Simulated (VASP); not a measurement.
# MoSe2: single point with PBE+D3(BJ)

MoSe2, a slab with vacuum:

```
Mo Se
1.0
     3.07200    0.00000    0.00000
    -1.53600    2.66043    0.00000
     0.00000    0.00000   32.00000
Mo Se
1 2
Cartesian
  0.0000 0.0000 16.0000
  0.0000 1.7736 17.7360
  1.5360 0.8868 14.2640
```

* Program: VASP 6.6.1
* Task: single point
* Functional: PBE
* Dispersion: D3(BJ)
* Potentials or basis: VASP PAW PBE potentials, release 64 (Mo_sv, Se)
* Cutoff: 400 eV
* k mesh: 15 × 15 × 1
* Occupations: gaussian, width 0.1 eV
* Spin: no spin polarisation
* Dipole correction: yes
* Further INCAR settings: ALGO = Normal; EDIFF = 1e-06; NBANDS = 20; NELMDL = -8

```yaml
Largest_force: 1.215 eV/Å
Band_gap_on_the_k_mesh: zero (bands 13 and 14 overlap by 0.26 eV)
Dispersion_energy_per_atom: -0.393 eV
```

Forces in eV/Å, atoms in the order of the input:
```
Mo   0.000  0.000  0.000
Se   0.000  0.000  1.215
Se   0.000  0.000 -1.215
```

Levels at points of the mesh, in eV from the Fermi level:
```csv
k point,band 10,band 11,band 12,band 13,band 14,band 15,band 16,band 17
"(0.00, 0.00, 0.00)",-2.79,-1.83,-0.48,-0.48,1.49,1.49,3.95,4.05
```

Wall time 4.8 min on 1 thread of AMD EPYC 7R13 (shared host), peak memory 0.3 GiB.
